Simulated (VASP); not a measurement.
# HfTe2PdS2 in VASP: relaxation of the atoms with PBE+D3(BJ)

Aim: the relaxation of the atoms of HfTe2PdS2 with PBE+D3(BJ).

Program: VASP 6.6.1. These are calculated values, not measurements. Logs are shortened: lines on timing, memory, paths and dates and some standing lists are left out, and cuts for length are marked.

## Step 1: The cell of the first run

The cell holds a slab with vacuum, 6 atoms: a = 3.505 Å, b = 3.505 Å, c = 24.339 Å, α = 90.00°, β = 90.00°, γ = 120.00°.

## Step 2: Relaxation of the atoms, PBE+D3(BJ) (layers slid over each other)

File INCAR:

```
SYSTEM = HfTe2PdS2
PREC = Accurate ; ENCUT = 450
EDIFF = 1E-7 ; ISMEAR = 0
SIGMA = 0.1 ; LREAL = .FALSE.
LASPH = .TRUE. ; NELM = 120
ALGO = Normal ; ISIF = 2
LWAVE = .FALSE. ; LCHARG = .FALSE.
LDIPOL = .TRUE. ; IDIPOL = 3
DIPOL = 0.5 0.5 0.384 ; GGA = PE
IVDW = 12 ; IBRION = 2
NSW = 40 ; EDIFFG = -0.003
GGA_COMPAT = .FALSE. ; NELMIN = 4
NELMDL = -8
```

File KPOINTS:

```
Automatic mesh
0
G
  12 12 1
  0 0 0
```

File POSCAR:

```
HfTe2PdS2
1.0
    3.5050281899      0.0000000000      0.0000000000
   -1.7525140949      3.0354434534      0.0000000000
    0.0000000000      0.0000000000     24.3390898627
Hf S Pd Te
1 2 1 2
Selective dynamics
Direct
    0.0000000000      0.0000000000      0.2487420193  F F T
    0.3333333333      0.6666666667      0.3138424026  F F T
    0.3333333333      0.6666666667      0.1848877680  F F F
    0.6666666667      0.3333333333      0.5177146467  F F T
    1.0000000000      1.0000000000      0.5937624067  F F T
    1.0000000000      1.0000000000      0.4429394935  F F T
```

Potentials or basis: VASP PAW PBE potentials, release 64 (Hf_pv, S, Pd, Te).

On the command line:

```console
$ cat potpaw_PBE.64/Hf_pv/POTCAR potpaw_PBE.64/S/POTCAR potpaw_PBE.64/Pd/POTCAR potpaw_PBE.64/Te/POTCAR > POTCAR
$ mpirun -np 1 vasp_std > vasp.out
```

OUTCAR:

```text
SYSTEM = HfTe2PdS2
   PREC = Accurate
   ENCUT = 450
   EDIFF = 1E-7
   ISMEAR = 0
   LREAL = .FALSE.
   LASPH = .TRUE.
   NELM = 120
   ISIF = 2
   GGA = PE
   IVDW = 12
   IBRION = 2
   NSW = 40
   EDIFFG = -0.003
   NELMIN = 4
   NELMDL = -8
 IVDW          = 12

 ion  position               nearest neighbor table
   1  0.000  0.000  0.249-   3 2.55   3 2.55   3 2.55   2 2.57   2 2.57   2 2.57
   2  0.333  0.667  0.314-   1 2.57   1 2.57   1 2.57
   3  0.333  0.667  0.185-   1 2.55   1 2.55   1 2.55
   4  0.667  0.333  0.518-   6 2.72   6 2.72   6 2.72   5 2.74   5 2.74   5 2.74
   5  0.000  0.000  0.594-   4 2.74   4 2.74   4 2.74   6 3.67
   6  0.000  0.000  0.443-   4 2.72   4 2.72   4 2.72   5 3.67

  LATTYP: Found a hexagonal cell.
 ALAT       =     3.5050281899
 C/A-ratio  =     6.9440496749

  Lattice vectors:

 A1 = (   3.5050281899,   0.0000000000,   0.0000000000)
 A2 = (  -1.7525140949,   3.0354434534,   0.0000000000)
 A3 = (   0.0000000000,   0.0000000000,  24.3390898627)

Analysis of symmetry for initial positions (statically):
=====================================================================
 Subroutine PRICEL returns:
 Original cell was already a primitive cell.

 Routine SETGRP: Setting up the symmetry group for a
 hexagonal supercell.

 Subroutine GETGRP returns: Found  6 space group operations
 (whereof  6 operations were pure point group operations)
 out of a pool of 24 trial point group operations.

The static configuration has the point symmetry C_3v.

Analysis of symmetry for dynamics (positions and initial velocities):
=====================================================================
 Subroutine PRICEL returns:
 Original cell was already a primitive cell.

 Routine SETGRP: Setting up the symmetry group for a
 hexagonal supercell.

 Subroutine GETGRP returns: Found  6 space group operations
 (whereof  6 operations were pure point group operations)
 out of a pool of 24 trial point group operations.

The dynamic configuration has the point symmetry C_3v.

Analysis of constrained symmetry for selective dynamics:
=====================================================================
 Subroutine PRICEL returns:
 Original cell was already a primitive cell.

 Routine SETGRP: Setting up the symmetry group for a
 hexagonal supercell.

 Subroutine GETGRP returns: Found  6 space group operations
 (whereof  6 operations were pure point group operations)
 out of a pool of 24 trial point group operations.

The constrained configuration has the point symmetry C_3v.

 Subroutine INISYM returns: Found  6 space group operations
 (whereof  6 operations are pure point group operations),
 and found     1 'primitive' translations

----------------------------------------------------------------------------------------

                                     Primitive cell

  volume of cell :     258.9512

  direct lattice vectors                    reciprocal lattice vectors
     3.505028190  0.000000000  0.000000000     0.285304410  0.164720578  0.000000000
    -1.752514095  3.035443453  0.000000000     0.000000000  0.329441156  0.000000000
     0.000000000  0.000000000 24.339089863     0.000000000  0.000000000  0.041086171

  length of vectors
     3.505028190  3.505028190 24.339089863     0.329441156  0.329441156  0.041086171

  position of ions in fractional coordinates (direct lattice)
     0.000000000  0.000000000  0.248742019
     0.333333333  0.666666667  0.313842403
     0.333333333  0.666666667  0.184887768
     0.666666667  0.333333333  0.517714647
     0.000000000  0.000000000  0.593762407
     0.000000000  0.000000000  0.442939493

  ion indices of the primitive-cell ions
   primitive index   ion index
                 1           1
                 2           2
                 3           3
                 4           4
                 5           5
                 6           6

----------------------------------------------------------------------------------------
[... 22 lines left out ...]

 Found     19 irreducible k-points:

 Following reciprocal coordinates:
            Coordinates               Weight
  0.000000  0.000000  0.000000      1.000000
  0.083333  0.000000  0.000000      6.000000
  0.166667  0.000000  0.000000      6.000000
  0.250000  0.000000  0.000000      6.000000
  0.333333  0.000000  0.000000      6.000000
  0.416667  0.000000  0.000000      6.000000
[... 11 lines left out ...]
  0.333333  0.250000  0.000000     12.000000
  0.333333  0.333333  0.000000      2.000000
   k-points           NKPTS =     19   k-points in BZ     NKDIM =     19   number of bands    NBANDS=     26
   number of dos      NEDOS =    301   number of ions     NIONS =      6
   total plane-waves  NPLWV =  96768
   dimension x,y,z NGX =    24 NGY =   24 NGZ =  168
   dimension x,y,z NGXF=    48 NGYF=   48 NGZF=  336
   ions per type =               1   2   1   2
   NGX,Y,Z   is equivalent  to a cutoff of  11.38, 11.38, 11.48 a.u.
   NGXF,Y,Z  is equivalent  to a cutoff of  22.77, 22.77, 22.95 a.u.
 SYSTEM =  HfTe2PdS2
   PREC   = accura    normal or accurate (medium, high low for compatibility)
   ISTART =      0    job   : 0-new  1-cont  2-samecut
   ICHARG =      2    charge: 1-file 2-atom 10-const
   ISPIN  =      1    spin polarized calculation?
   LNONCOLLINEAR =      F non collinear calculations
   LSORBIT =      F    spin-orbit coupling
   LASPH  =      T    aspherical Exc in radial PAW
   ENCUT  =  450.0 eV  33.07 Ry    5.75 a.u.   6.06  6.06 42.10*2*pi/ulx,y,z
   NELM   =    120;   NELMIN=  4; NELMDL= -8     # of ELM steps
   EDIFF  = 0.1E-06   stopping-criterion for ELM
   LREAL  =      F    real-space projection
   EDIFFG = -.3E-02   stopping-criterion for IOM
   NSW    =     40    number of steps for IOM
   IBRION =      2    ionic relax: 0-MD 1-quasi-New 2-CG
   NFREE  =      1    steps in history (QN), initial steepest desc. (CG)
   ISIF   =      2    stress and relaxation
   ISYM   =      2    0-nonsym 1-usesym 2-fastsym
   POTIM  = 0.5000    time-step for ionic-motion
   TEBEG  =    0.0;   TEEND  =   0.0 temperature during run
   PSTRESS=    0.0 pullay stress
   NELECT =      44.0000    total number of electrons
   NUPDOWN=      -1.0000    fix difference up-down
   EMIN   =  10.00;   EMAX   =-10.00  energy-range for DOS
   EFERMI =   0.00;   METHOD = LEGACY
   ISMEAR =     0;   SIGMA  =   0.10  broadening in eV -4-tet -1-fermi 0-gaus
   EFERMI_NEDOS =   21; number of points for ismear=-14 and -15
   IALGO  =     38    algorithm
   IMIX   =      4    mixing-type and parameters
     AMIX     =   0.40;   BMIX     =  1.00
     AMIX_MAG =   1.60;   BMIX_MAG =  1.00
  volume/ion in A,a.u.               =      43.16       291.25
  Fermi-wavevector in a.u.,A,eV,Ry     =   0.906748  1.713504 11.186589  0.822191
  Thomas-Fermi vector in A             =   2.030472
   LORBIT       =      0    0 simple, 1 ext, 2 COOP (PROOUT), +10 PAW based schemes
   GGA     = PE    functional components
   LHFCALC =     F    Hartree Fock is set to
   AEXX    =    0.0000 exact exchange contribution
   IVDW    =    12    specifies the selected vdW correction
   LEPSILON=     F    determine dielectric tensor
   LRPA    =     F    only Hartree local field effects (RPA)
 conjugate gradient relaxation of ions
 non-spin polarized calculation
 Gauss-broadening in eV      SIGMA  =   0.10
  energy-cutoff  :      450.00
  volume of cell :      258.95
 maximum number of plane-waves:      5670
   NGX = 13   NGY = 13   NGZ = 85

 dipolmoment           0.000000      0.000000      0.426840 electrons x Angstroem

--------------------------------------- Ionic step        1  -------------------------------------------

 number of electron      43.9999993 magnetization

 Free energy of the ion-electron system (eV)
  ---------------------------------------------------
  ext. energy  EPLUGINS =         0.00000000
  ---------------------------------------------------
  free energy    TOTEN  =       -33.91042738 eV

  energy without entropy =      -33.87552307  energy(sigma->0) =      -33.89297522

------------------------ aborting loop EDIFF was not reached (unconverged)  ----------------------------

 Edisp (eV)   -2.21785

 E8    (eV) :    -1.0124

  FORCE on cell =-STRESS in cart. coord.  units (eV):
  Direction    XX          YY          ZZ          XY          YZ          ZX
  --------------------------------------------------------------------------------------
  -------------------------------------------------------------------------------------
  Total       0.08769     0.08769    -0.36165     0.00000    -0.00000     0.00000
  in kB       0.54253     0.54253    -2.23762     0.00000    -0.00000     0.00000
  external pressure =       -0.38 kB  Pullay stress =        0.00 kB
[... 109 lines left out ...]
  FREE ENERGIE OF THE ION-ELECTRON SYSTEM (eV)
  ---------------------------------------------------
  free  energy   TOTEN  =       -36.1285469577 eV

  energy  without entropy=      -36.0930645543  energy(sigma->0) =      -36.11080576

[... ionic steps 4 to 26 ...]

--------------------------------------- Ionic step       27  -------------------------------------------

 number of electron      43.9999991 magnetization

------------------------ aborting loop because EDIFF is reached ----------------------------------------
[... 83 lines left out ...]
--------------------------------------- Ionic step       29  -------------------------------------------

 number of electron      43.9999991 magnetization

 dipolmoment           0.000000      0.000000     -0.076747 electrons x Angstroem

 Free energy of the ion-electron system (eV)
  ---------------------------------------------------
  ext. energy  EPLUGINS =         0.00000000
  ---------------------------------------------------
  free energy    TOTEN  =       -33.88339726 eV

  energy without entropy =      -33.84615779  energy(sigma->0) =      -33.86477752

 E-fermi :   1.0068     XC(G=0):  -5.8568

 val. band max:        1.0063893009   @ k =   0.5000   0.0000   0.0000
 cond. band min:       1.0096888860   @ k =   0.1667   0.0833   0.0000
 fundamental gap:      0.0032995852
 Fermi energy:         1.0067583522

 k-point     1 :       0.0000    0.0000    0.0000
  band No.  band energies     occupation
      1     -30.1007      2.00000
      2     -30.0577      2.00000
      3     -30.0577      2.00000
      4     -12.8122      2.00000
      5     -12.2743      2.00000
      6     -11.5563      2.00000
[... 540 lines left out ...]
     25       2.3351      0.00000
     26       3.6309      0.00000

------------------------ aborting loop because EDIFF is reached ----------------------------------------

 vacuum level on the upper side and lower side of the slab       (xc-potential included)        -0.687         0.596

 Edisp (eV)   -2.24793

 E8    (eV) :    -1.0263

  FORCE on cell =-STRESS in cart. coord.  units (eV):
  Direction    XX          YY          ZZ          XY          YZ          ZX
  --------------------------------------------------------------------------------------
  -------------------------------------------------------------------------------------
  Total       0.43966     0.43966    -0.07627     0.00000     0.00000     0.00000
  in kB       2.72024     2.72024    -0.47192     0.00000     0.00000     0.00000
  external pressure =        1.66 kB  Pullay stress =        0.00 kB
[... 21 lines left out ...]
  FREE ENERGIE OF THE ION-ELECTRON SYSTEM (eV)
  ---------------------------------------------------
  free  energy   TOTEN  =       -36.1313297537 eV

  energy  without entropy=      -36.0940902842  energy(sigma->0) =      -36.11271002

 reached required accuracy - stopping structural energy minimisation

 vacuum level on the upper side and lower side of the slab         5.388         6.716
```

Wall time 82 min (1 thread of Intel Xeon 8259CL, shared host); peak memory 0.41 GiB.

What came out:

- Free energy: -36.1313 eV
- Energy gained by relaxing: 0.5 meV/atom
- Ionic steps: 29
- Band gap on the k mesh: zero (bands 22 and 23 overlap by 2.68 eV)
- Dispersion energy per atom: -0.375 eV

The path:
```tsv
step	energy change (eV)	largest force on free atoms (eV/Å)	pressure (GPa)
1	0.0000	0.0491	-0.04
2	-0.0002	0.0344	-0.08
3	-0.0003	0.0239	-0.06
4	-0.0003	0.0187	-0.04
5	-0.0003	0.0187	-0.04
6	-0.0004	0.0172	-0.04
7	-0.0005	0.0179	-0.02
8	-0.0006	0.0479	0.01
9	-0.0006	0.0478	0.01
10	-0.0007	0.0470	0.01
11	-0.0009	0.0456	0.01
12	-0.0011	0.0531	0.02
13	-0.0012	0.1253	0.04
14	-0.0012	0.1244	0.04
15	-0.0013	0.1221	0.05
16	-0.0015	0.1178	0.06
17	-0.0018	0.1087	0.07
18	-0.0023	0.0903	0.11
19	-0.0028	0.0580	0.18
20	-0.0028	0.0537	0.19
21	-0.0029	0.0326	0.19
22	-0.0030	0.0275	0.19
23	-0.0030	0.0172	0.18
24	-0.0030	0.0066	0.17
25	-0.0030	0.0081	0.16
26	-0.0030	0.0076	0.17
27	-0.0030	0.0053	0.17
28	-0.0031	0.0039	0.16
29	-0.0031	0.0009	0.17
```

Final structure:
```
Hf S Pd Te
1.0
     3.50503    0.00000    0.00000
    -1.75251    3.03544    0.00000
     0.00000    0.00000   24.33909
Hf S Pd Te
1 2 1 2
Direct
  0.00000 0.00000 0.24842
  0.33333 0.66667 0.31357
  0.33333 0.66667 0.18489
  0.66667 0.33333 0.51108
  0.00000 0.00000 0.58735
  0.00000 0.00000 0.43753
```

Caveat: the cell differs from its parent crystal (layers slid over each other); spin-orbit coupling is left out, which moves the levels of the heavy elements.
